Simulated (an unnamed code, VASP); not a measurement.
One calculation of SiO2, two programs

File INCAR:

```
PREC = Accurate ; ENCUT = 520
EDIFF = 1E-6 ; ISMEAR = 0
SIGMA = 0.02 ; LREAL = False
LASPH = True ; NELM = 60
ALGO = Normal ; ISIF = 2
LWAVE = False ; LCHARG = False
GGA = CA ; NBANDS = 44
```

KPOINTS

```
regular mesh
0
Gamma
  6 6 6
```

POSCAR

```
SiO2
1.0
   -2.4841945513      4.7467857950      4.3923258350
    2.4841945513     -4.7467857950      4.3923258350
    2.6911644143      4.8628794709     -4.3923258350
Si O
4 8
Direct
    0.9329213490      0.8700532925      0.1104042781
    0.7403509856      0.1774829291      0.6104042781
    0.0670786510      0.1299467075      0.8895957219
    0.2596490144      0.8225170709      0.3895957219
    0.1359465134      0.8859465134      0.2500000000
    0.8640534866      0.1140534866      0.7500000000
    0.7767594244      0.5290613861      0.8466324387
    0.1824289474     -0.0698730143      0.6533675613
    0.2232405756      0.4709386139      0.1533675613
    0.8175710526      0.0698730143      0.3466324387
    0.0000000000      0.0000000000      0.0000000000
    0.5000000000      0.0000000000      0.5000000000
```

Input for the unnamed code:

```yaml
crystal:
  lattice:
    - [-2.4841945513, 4.746785795, 4.392325835]
    - [2.4841945513, -4.746785795, 4.392325835]
    - [2.6911644143, 4.8628794709, -4.392325835]
  atoms:
    - { symbol: Si, position: [0.932921349, 0.8700532925, 0.1104042781] }
    - { symbol: Si, position: [0.7403509856, 0.1774829291, 0.6104042781] }
    - { symbol: Si, position: [0.067078651, 0.1299467075, 0.8895957219] }
    - { symbol: Si, position: [0.2596490144, 0.8225170709, 0.3895957219] }
    - { symbol: O, position: [0.1359465134, 0.8859465134, 0.25] }
    - { symbol: O, position: [0.8640534866, 0.1140534866, 0.75] }
    - { symbol: O, position: [0.7767594244, 0.5290613861, 0.8466324387] }
    - { symbol: O, position: [0.1824289474, -0.0698730143, 0.6533675613] }
    - { symbol: O, position: [0.2232405756, 0.4709386139, 0.1533675613] }
    - { symbol: O, position: [0.8175710526, 0.0698730143, 0.3466324387] }
    - { symbol: O, position: [0.0, 0.0, 0.0] }
    - { symbol: O, position: [0.5, 0.0, 0.5] }
basis:
  ecutwfc: 420
kpoints:
  mp_grid: { grid: [6, 6, 6] }
  band_path: { path: [VBM, CBM], npoints: 2 }
hamiltonian:
  xc: lda
scf:
  occupations: { method: gaussian, width: 0.02 }
output:
  forces: true
  stress: true
  eigenvalues: true
checkpoint:
  read: start.run
  write: ck
  compress: false
  write_wavefunctions: false
  write_every: 100000
```

Alike in both runs: task single point; functional LDA; k mesh 6 × 6 × 6; occupations gaussian, width 0.02 eV; no spin polarisation.

```csv
,VASP,unnamed code
version,VASP 6.6.1,unnamed code
potentials or method,"VASP PAW LDA potentials, release 64 (Si, O), cutoff 520 eV","scalar-relativistic, plane waves, PAW"
valence electrons in the cell,64,64
```

|  | VASP | unnamed code | unnamed code less VASP |
| --- | --- | --- | --- |
| gap on the k mesh at the Fermi level (eV) | 5.52 | 5.53 | +0.005 |
| least direct gap on the mesh (eV) | 5.52 | 5.53 | +0.005 |
| pressure (GPa) | 0.3 | -0.2 | -0.43 |
| traceless stress, the component that is largest in VASP (GPa) | 0.17 | 0.12 | -0.050 |
| rms of the force components (eV/Å) | 0.019 | 0.000 | -0.0190 |

LDA's correlation is that of Perdew and Zunger in VASP and of Perdew and Wang (1992) in the unnamed code. Atom by atom the forces differ by 0.019 eV/Å (rms over components).

Time and hardware:

- unnamed code: 53 s of wall time on 2 threads of an Arm Neoverse V2, started by `dft run input.yaml --threads 2 --pin off --max-ram 5120MiB --backend cpu --events-out ev --progress --plain --runs-dir out`.

Each run was timed once on a shared host, so it is rough. A run may also have computed things that aren't shown. The unnamed code was a development build.
